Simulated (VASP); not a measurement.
# HC8Cl in VASP: notebook

Runs on HC8Cl. Level: PBE+D3(BJ). Tasks: single point.

Program: VASP 6.6.1. These are calculated values, not measurements. Logs are shortened: lines on timing, memory, paths and dates and some standing lists are left out, and cuts for length are marked.

### 1 The cell of the first run

The cell holds a slab with vacuum, 10 atoms: a = 4.931 Å, b = 4.931 Å, c = 18.000 Å, α = 90.00°, β = 90.00°, γ = 120.00°.

### 2 Single point, PBE+D3(BJ)

Input file INCAR:

```
  PREC = Accurate
  ENCUT = 520
  EDIFF = 1E-6
  ISMEAR = 0
  SIGMA = 0.1
  LREAL = False
  LASPH = True
  NELM = 120
  ALGO = Normal
  ISIF = 2
  LWAVE = False
  LCHARG = False
  LDIPOL = True
  IDIPOL = 3
  DIPOL = 0.5 0.5 0.238
  GGA = PE
  IVDW = 12
  NBANDS = 31
  GGA_COMPAT = False
  NELMDL = -8
```

Input file KPOINTS:

```
Automatic mesh
0
Gamma
  6 6 1
```

Input file POSCAR:

```
HC8Cl
1.0
    4.9314011751      0.0000000000      0.0000000000
   -2.4657005876      4.2707186939      0.0000000000
    0.0000000000      0.0000000000     18.0000000000
C Cl H
8 1 1
Direct
    0.1666666667      0.3333333333      0.2222222222
    0.1666666667      0.8333333333      0.2222222222
    0.6666666667      0.3333333333      0.2222222222
    0.6666666667      0.8333333333      0.2222222222
    0.3333333333      0.1666666667      0.2222222222
    0.3333333333      0.6666666667      0.2222222222
    0.8333333333      0.1666666667      0.2222222222
    0.8333333333      0.6666666667      0.2222222222
   -0.1344647861      0.3333333333      0.3022222222
    0.4677981194      0.3333333333      0.3022222222
```

Potentials or basis: VASP PAW PBE potentials, release 64 (C, Cl, H).

The run is started by

```sh
> cat potpaw_PBE.64/C/POTCAR potpaw_PBE.64/Cl/POTCAR potpaw_PBE.64/H/POTCAR > POTCAR
> mpirun -np 1 vasp_std > vasp.out
```

OUTCAR:

```text
PREC = Accurate
   ENCUT = 520
   EDIFF = 1E-6
   ISMEAR = 0
   LREAL = False
   LASPH = True
   NELM = 120
   ISIF = 2
   GGA = PE
   IVDW = 12
   NELMDL = -8
 IVDW          = 12

 ion  position               nearest neighbor table
   1  0.167  0.333  0.222-   5 1.42   7 1.42   6 1.42   9 2.07
   2  0.167  0.833  0.222-   6 1.42   8 1.42   5 1.42
   3  0.667  0.333  0.222-   7 1.42   5 1.42   8 1.42   9 1.74
   4  0.667  0.833  0.222-   8 1.42   6 1.42   7 1.42
   5  0.333  0.167  0.222-   1 1.42   3 1.42   2 1.42
   6  0.333  0.667  0.222-   2 1.42   4 1.42   1 1.42
   7  0.833  0.167  0.222-   3 1.42   1 1.42   4 1.42   9 1.63
   8  0.833  0.667  0.222-   4 1.42   2 1.42   3 1.42   9 2.25
   9  0.866  0.333  0.302-   7 1.63   3 1.74   1 2.07   8 2.25
  10  0.468  0.333  0.302-

  LATTYP: Found a hexagonal cell.
 ALAT       =     4.9314011751
 C/A-ratio  =     3.6500782153

  Lattice vectors:

 A1 = (   4.9314011751,   0.0000000000,   0.0000000000)
 A2 = (  -2.4657005876,   4.2707186939,   0.0000000000)
 A3 = (   0.0000000000,   0.0000000000,  18.0000000000)

Analysis of symmetry for initial positions (statically):
=====================================================================
 Subroutine PRICEL returns:
 Original cell was already a primitive cell.

 Routine SETGRP: Setting up the symmetry group for a
 hexagonal supercell.

 Subroutine GETGRP returns: Found  1 space group operations
 (whereof  1 operations were pure point group operations)
 out of a pool of 24 trial point group operations.

The static configuration has the point symmetry C_1 .

Analysis of symmetry for dynamics (positions and initial velocities):
=====================================================================
 Subroutine PRICEL returns:
 Original cell was already a primitive cell.

 Routine SETGRP: Setting up the symmetry group for a
 hexagonal supercell.

 Subroutine GETGRP returns: Found  1 space group operations
 (whereof  1 operations were pure point group operations)
 out of a pool of 24 trial point group operations.

The dynamic configuration has the point symmetry C_1 .

 Subroutine INISYM returns: Found  1 space group operations
 (whereof  1 operations are pure point group operations),
 and found     1 'primitive' translations

----------------------------------------------------------------------------------------

                                     Primitive cell

  volume of cell :     379.0913

  direct lattice vectors                    reciprocal lattice vectors
     4.931401175  0.000000000  0.000000000     0.202782123  0.117076313  0.000000000
    -2.465700588  4.270718694  0.000000000     0.000000000  0.234152627  0.000000000
     0.000000000  0.000000000 18.000000000     0.000000000  0.000000000  0.055555556

  length of vectors
     4.931401175  4.931401175 18.000000000     0.234152627  0.234152627  0.055555556

  position of ions in fractional coordinates (direct lattice)
     0.166666667  0.333333333  0.222222222
     0.166666667  0.833333333  0.222222222
     0.666666667  0.333333333  0.222222222
     0.666666667  0.833333333  0.222222222
     0.333333333  0.166666667  0.222222222
     0.333333333  0.666666667  0.222222222
     0.833333333  0.166666667  0.222222222
     0.833333333  0.666666667  0.222222222
     0.865535214  0.333333333  0.302222222
     0.467798119  0.333333333  0.302222222

  ion indices of the primitive-cell ions
   primitive index   ion index
                 1           1
                 2           2
                 3           3
                 4           4
                 5           5
                 6           6
                 7           7
                 8           8
                 9           9
                10          10

----------------------------------------------------------------------------------------

 KPOINTS: Automatic mesh

Automatic generation of k-mesh.
 Grid dimensions read from file:
 generate k-points for:    6    6    1

 Generating k-lattice:

  Cartesian coordinates                     Fractional coordinates (reciprocal lattice)
     0.033797021  0.019512719  0.000000000     0.166666667 -0.000000000  0.000000000
     0.000000000  0.039025438  0.000000000     0.000000000  0.166666667  0.000000000
     0.000000000  0.000000000  0.055555556     0.000000000  0.000000000  1.000000000

  Length of vectors
     0.039025438  0.039025438  0.055555556

  Shift w.r.t. Gamma in fractional coordinates (k-lattice)
     0.000000000  0.000000000  0.000000000

 Subroutine IBZKPT returns following result:
 ===========================================

 Found     20 irreducible k-points:

 Following reciprocal coordinates:
            Coordinates               Weight
  0.000000  0.000000  0.000000      1.000000
  0.166667  0.000000  0.000000      2.000000
  0.000000  0.166667  0.000000      2.000000
 -0.166667  0.166667  0.000000      2.000000
  0.333333 -0.000000  0.000000      2.000000
  0.000000  0.333333  0.000000      2.000000
[... 12 lines left out ...]
  0.500000 -0.166667  0.000000      2.000000
  0.333333  0.333333  0.000000      2.000000
   k-points           NKPTS =     20   k-points in BZ     NKDIM =     20   number of bands    NBANDS=     31
   number of dos      NEDOS =    301   number of ions     NIONS =     10
   total plane-waves  NPLWV = 224000
   dimension x,y,z NGX =    40 NGY =   40 NGZ =  140
   dimension x,y,z NGXF=    80 NGYF=   80 NGZF=  280
   ions per type =               8   1   1
   NGX,Y,Z   is equivalent  to a cutoff of  13.48, 13.48, 12.93 a.u.
   NGXF,Y,Z  is equivalent  to a cutoff of  26.97, 26.97, 25.86 a.u.
 SYSTEM =  unknown system
   PREC   = accura    normal or accurate (medium, high low for compatibility)
   ISTART =      0    job   : 0-new  1-cont  2-samecut
   ICHARG =      2    charge: 1-file 2-atom 10-const
   ISPIN  =      1    spin polarized calculation?
   LNONCOLLINEAR =      F non collinear calculations
   LSORBIT =      F    spin-orbit coupling
   LASPH  =      T    aspherical Exc in radial PAW
   ENCUT  =  520.0 eV  38.22 Ry    6.18 a.u.   9.17  9.17 33.47*2*pi/ulx,y,z
   NELM   =    120;   NELMIN=  2; NELMDL= -8     # of ELM steps
   EDIFF  = 0.1E-05   stopping-criterion for ELM
   LREAL  =      F    real-space projection
[... 7 lines left out ...]
   TEBEG  =    0.0;   TEEND  =   0.0 temperature during run
   PSTRESS=    0.0 pullay stress
   NELECT =      40.0000    total number of electrons
   NUPDOWN=      -1.0000    fix difference up-down
   EMIN   =  10.00;   EMAX   =-10.00  energy-range for DOS
   EFERMI =   0.00;   METHOD = LEGACY
   ISMEAR =     0;   SIGMA  =   0.10  broadening in eV -4-tet -1-fermi 0-gaus
   EFERMI_NEDOS =   21; number of points for ismear=-14 and -15
   IALGO  =     38    algorithm
   IMIX   =      4    mixing-type and parameters
     AMIX     =   0.40;   BMIX     =  1.00
     AMIX_MAG =   1.60;   BMIX_MAG =  1.00
  volume/ion in A,a.u.               =      37.91       255.82
  Fermi-wavevector in a.u.,A,eV,Ry     =   0.773595  1.461882  8.142392  0.598449
  Thomas-Fermi vector in A             =   1.875472
   LORBIT       =      0    0 simple, 1 ext, 2 COOP (PROOUT), +10 PAW based schemes
   GGA     = PE    functional components
   LHFCALC =     F    Hartree Fock is set to
   AEXX    =    0.0000 exact exchange contribution
   IVDW    =    12    specifies the selected vdW correction
   LEPSILON=     F    determine dielectric tensor
   LRPA    =     F    only Hartree local field effects (RPA)
 non-spin polarized calculation
 Gauss-broadening in eV      SIGMA  =   0.10
  energy-cutoff  :      520.00
  volume of cell :      379.09
 maximum number of plane-waves:     10258
 NGX is ok and might be reduce to    40
   NGX = 19   NGY = 19   NGZ = 67

 dipolmoment           0.000000      0.000000     -0.003458 electrons x Angstroem

 number of electron      39.9999997 magnetization

 dipolmoment           0.000000      0.000000      0.012152 electrons x Angstroem

 Free energy of the ion-electron system (eV)
  ---------------------------------------------------
  ext. energy  EPLUGINS =         0.00000000
  ---------------------------------------------------
  free energy    TOTEN  =       -68.82747946 eV

  energy without entropy =      -68.82622656  energy(sigma->0) =      -68.82685301

 E-fermi :  -1.2901     XC(G=0):  -2.9716

 val. band max:       -1.4240258633   @ k =  -0.1667   0.5000   0.0000
 cond. band min:      -1.1446020978   @ k =   0.5000  -0.1667   0.0000
 fundamental gap:      0.2794237654
 Fermi energy:        -1.2901204498

 k-point     1 :       0.0000    0.0000    0.0000
  band No.  band energies     occupation
      1     -25.8059      2.00000
      2     -20.2313      2.00000
      3     -18.2474      2.00000
      4     -17.0844      2.00000
      5     -16.8662      2.00000
      6     -15.9378      2.00000
[... 23 lines left out ...]
     30       4.1739      0.00000
     31       4.4750      0.00000

 k-point     2 :       0.1667    0.0000    0.0000
  band No.  band energies     occupation
      1     -25.7653      2.00000
      2     -20.4081      2.00000
      3     -18.4158      2.00000
      4     -17.6396      2.00000
      5     -16.9169      2.00000
      6     -15.7305      2.00000
[... 23 lines left out ...]
     30       4.3944      0.00000
     31       4.8768      0.00000

 k-point     3 :       0.0000    0.1667    0.0000
  band No.  band energies     occupation
      1     -25.7704      2.00000
      2     -20.3064      2.00000
      3     -18.4502      2.00000
      4     -17.9133      2.00000
      5     -16.8565      2.00000
      6     -15.5100      2.00000
[... 567 lines left out ...]
     30       4.9727      0.00000
     31       5.1266      0.00000

 k-point    20 :       0.3333    0.3333    0.0000
  band No.  band energies     occupation
      1     -25.6181      2.00000
      2     -20.5965      2.00000
      3     -20.0026      2.00000
      4     -17.6696      2.00000
      5     -15.9403      2.00000
      6     -15.4856      2.00000
[... 23 lines left out ...]
     30       4.6066      0.00000
     31       4.9121      0.00000

------------------------ aborting loop because EDIFF is reached ----------------------------------------

 vacuum level on the upper side and lower side of the slab       (xc-potential included)        -0.100        -0.172

 Edisp (eV)   -0.96815

 E8    (eV) :    -0.3028

  FORCE on cell =-STRESS in cart. coord.  units (eV):
  Direction    XX          YY          ZZ          XY          YZ          ZX
  --------------------------------------------------------------------------------------
  -------------------------------------------------------------------------------------
  Total      12.52997    10.84544    25.54679    -2.35588    -2.31621    -1.12699
  in kB      52.95619    45.83675   107.96998    -9.95679    -9.78916    -4.76309
  external pressure =       68.92 kB  Pullay stress =        0.00 kB

 VOLUME and BASIS-vectors are now :
 -----------------------------------------------------------------------------
  energy-cutoff  :      520.00
  volume of cell :      379.09
      direct lattice vectors                 reciprocal lattice vectors
     4.931401175  0.000000000  0.000000000     0.202782123  0.117076313  0.000000000
    -2.465700588  4.270718694  0.000000000     0.000000000  0.234152627  0.000000000
     0.000000000  0.000000000 18.000000000     0.000000000  0.000000000  0.055555556

 POSITION                                       TOTAL-FORCE (eV/Angst)
 -----------------------------------------------------------------------------------
      0.00000      1.42357      4.00000         2.540479      1.937212     -4.089961
     -1.23285      3.55893      4.00000         0.060054     -0.683458     -0.880736
      2.46570      1.42357      4.00000        -2.833217      1.524045     -4.827467
      1.23285      3.55893      4.00000         0.316709     -2.906517     -0.473179
      1.23285      0.71179      4.00000        -0.826787     -0.040055      1.132040
     -0.00000      2.84715      4.00000         0.113620      0.904078     -1.294793
      3.69855      0.71179      4.00000         2.187143     -2.813519     -4.651421
      2.46570      2.84715      4.00000        -0.774400      3.685177     -2.712603
      3.44640      1.42357      5.44000        -0.055003     -0.974592     16.511684
      1.48500      1.42357      5.44000        -0.728597     -0.632371      1.286435
 -----------------------------------------------------------------------------------
    total drift:                               -0.000040     -0.000017      0.000788

  FREE ENERGIE OF THE ION-ELECTRON SYSTEM (eV)
  ---------------------------------------------------
  free  energy   TOTEN  =       -69.7956321196 eV

  energy  without entropy=      -69.7943792126  energy(sigma->0) =      -69.79500567

 vacuum level on the upper side and lower side of the slab         2.261         2.227
```

Run time: 15 min. Hardware: 1 thread of Intel Xeon 8259CL, shared host; peak memory 0.61 GiB.

Results:

* Free energy: -69.7956 eV
* Largest force: 16.541 eV/Å
* Band gap on the k mesh: 0.28 eV (least direct gap 0.66 eV)
* Dispersion energy per atom: -0.097 eV

Forces in eV/Å, atoms in the order of the input:
```
C    2.540  1.937 -4.090
C    0.060 -0.683 -0.881
C   -2.833  1.524 -4.827
C    0.317 -2.907 -0.473
C   -0.827 -0.040  1.132
C    0.114  0.904 -1.295
C    2.187 -2.814 -4.651
C   -0.774  3.685 -2.713
Cl  -0.055 -0.975 16.512
H   -0.729 -0.632  1.286
```

### 3 Single point, PBE+D3(BJ)

Input file INCAR:

```
ALGO = Normal
DIPOL = 0.5 0.5 0.242
EDIFF = 1E-6
ENCUT = 520
GGA = PE
GGA_COMPAT = F
IDIPOL = 3
ISIF = 2
ISMEAR = 0
IVDW = 12
LASPH = T
LCHARG = T
LDIPOL = T
LELF = T
LREAL = F
LVACPOTAV = T
LVHAR = T
LWAVE = F
NBANDS = 31
NELM = 120
NELMDL = -8
PREC = Accurate
SIGMA = 0.1
```

Input file KPOINTS:

```
k-points
0
Gamma
  6 6 1
```

POSCAR, as its differences from that of step 2:

```diff
@@ -16,3 +16,3 @@
     0.8333333333      0.6666666667      0.2222222222
-   -0.1344647861      0.3333333333      0.3022222222
-    0.4677981194      0.3333333333      0.3022222222
+    0.0358721973      0.3333333333      0.3200000000
+    0.2974611360      0.3333333333      0.3200000000
```

Potentials or basis: VASP PAW PBE potentials, release 64 (C, Cl, H).

The run is started by

```sh
> cat potpaw_PBE.64/C/POTCAR potpaw_PBE.64/Cl/POTCAR potpaw_PBE.64/H/POTCAR > POTCAR
> mpirun -np 1 vasp_std > vasp.out
```

OUTCAR:

```text
EDIFF = 1E-6
   ENCUT = 520
   GGA = PE
   ISIF = 2
   ISMEAR = 0
   IVDW = 12
   LASPH = T
   LREAL = F
   NELM = 120
   NELMDL = -8
   PREC = Accurate
 IVDW          = 12

 ion  position               nearest neighbor table
   1  0.167  0.333  0.222-   5 1.42   7 1.42   6 1.42   9 1.87
   2  0.167  0.833  0.222-   6 1.42   8 1.42   5 1.42
   3  0.667  0.333  0.222-   7 1.42   5 1.42   8 1.42
   4  0.667  0.833  0.222-   8 1.42   6 1.42   7 1.42
   5  0.333  0.167  0.222-   1 1.42   3 1.42   2 1.42
   6  0.333  0.667  0.222-   2 1.42   4 1.42   1 1.42   9 2.35
   7  0.833  0.167  0.222-   3 1.42   1 1.42   4 1.42   9 1.99
   8  0.833  0.667  0.222-   4 1.42   2 1.42   3 1.42
[... 904 lines left out ...]
 VOLUME and BASIS-vectors are now :
 -----------------------------------------------------------------------------
  energy-cutoff  :      520.00
  volume of cell :      379.09
      direct lattice vectors                 reciprocal lattice vectors
     4.931401175  0.000000000  0.000000000     0.202782123  0.117076313  0.000000000
    -2.465700588  4.270718694  0.000000000     0.000000000  0.234152627  0.000000000
     0.000000000  0.000000000 18.000000000     0.000000000  0.000000000  0.055555556

 POSITION                                       TOTAL-FORCE (eV/Angst)
 -----------------------------------------------------------------------------------
      0.00000      1.42357      4.00000         1.853477      0.729370     -4.725874
     -1.23285      3.55893      4.00000        -0.236131     -0.209982     -0.364192
      2.46570      1.42357      4.00000        -0.315436      0.131154     -0.785076
      1.23285      3.55893      4.00000        -0.305238      0.201978     -0.616764
      1.23285      0.71179      4.00000         0.635719     -0.471853     -0.992799
     -0.00000      2.84715      4.00000         0.290404      1.662953     -2.285947
      3.69855      0.71179      4.00000        -2.563503     -2.688997     -4.627291
      2.46570      2.84715      4.00000         0.540006      0.181525      0.084411
     -0.64500      1.42357      5.76000        -0.412301      0.539802     12.825377
      0.64500      1.42357      5.76000         0.513003     -0.075949      1.488156
 -----------------------------------------------------------------------------------
    total drift:                               -0.000024      0.000014      0.000689

  FREE ENERGIE OF THE ION-ELECTRON SYSTEM (eV)
  ---------------------------------------------------
  free  energy   TOTEN  =       -74.3568693391 eV

  energy  without entropy=      -74.3559540481  energy(sigma->0) =      -74.35641169

 vacuum level on the upper side and lower side of the slab         2.021         2.574
```

OSZICAR:

```text
N       E                     dE             d eps       ncg     rms          rms(c)
DAV:   1     0.366428965727E+03    0.36643E+03   -0.15186E+04  1248   0.984E+02
DAV:   2    -0.231803844840E+02   -0.38961E+03   -0.37229E+03  1934   0.237E+02
DAV:   3    -0.787532889116E+02   -0.55573E+02   -0.55322E+02  1608   0.988E+01
[... 19 lines left out ...]
DAV:  23    -0.733973978060E+02   -0.26977E-04   -0.12165E-06  1219   0.291E-03    0.201E-03
DAV:  24    -0.733974094175E+02   -0.11612E-04   -0.27355E-07  1126   0.158E-03    0.772E-04
DAV:  25    -0.733974129580E+02   -0.35405E-05   -0.47417E-08  1138   0.789E-04    0.428E-04
DAV:  26    -0.733974152147E+02   -0.22568E-05   -0.42096E-08  1066   0.567E-04    0.254E-04
DAV:  27    -0.733974157946E+02   -0.57987E-06   -0.75672E-09  1223   0.288E-04
   1 F= -.74356869E+02 E0= -.74356412E+02  d E =-.915291E-03
```

stdout:

```text
POSCAR found type information on POSCAR C ClH
 POSCAR found :  3 types and      10 ions
 scaLAPACK will be used
 LDA part: xc-table for (Slater+PW92), standard interpolation
 POSCAR, INCAR and KPOINTS ok, starting setup
 FFT: planning ... GRIDC
 FFT: planning ... GRID_SOFT
 FFT: planning ... GRID
 WAVECAR not read
 entering main loop
 -----------------------------------------------------------------------------
|                                                                             |
|           W    W    AA    RRRRR   N    N  II  N    N   GGGG   !!!           |
|           W    W   A  A   R    R  NN   N  II  NN   N  G    G  !!!           |
|           W    W  A    A  R    R  N N  N  II  N N  N  G       !!!           |
|           W WW W  AAAAAA  RRRRR   N  N N  II  N  N N  G  GGG   !            |
|           WW  WW  A    A  R   R   N   NN  II  N   NN  G    G                |
|           W    W  A    A  R    R  N    N  II  N    N   GGGG   !!!           |
|                                                                             |
|     Did not find any points to average over, which means that no vacuum     |
|     field-free region was found. Please increase the size of  your cell     |
|     in the dimension of the dipole correction to obtain accurate            |
|     workfunction values.                                                    |
|                                                                             |
 -----------------------------------------------------------------------------
```

Wall time 15 min (1 thread of Intel Xeon 8259CL, shared host); peak memory 0.63 GiB.

What came out:

| Property | Result |
| --- | --- |
| Free energy | -74.3569 eV |
| Largest force | 12.843 eV/Å |
| Band gap on the k mesh | 0.28 eV |
| Dispersion energy per atom | -0.096 eV |

Forces on the atoms (eV/Å):
```
C    1.853  0.729 -4.726
C   -0.236 -0.210 -0.364
C   -0.315  0.131 -0.785
C   -0.305  0.202 -0.617
C    0.636 -0.472 -0.993
C    0.290  1.663 -2.286
C   -2.564 -2.689 -4.627
C    0.540  0.182  0.084
Cl  -0.412  0.540 12.825
H    0.513 -0.076  1.488
```
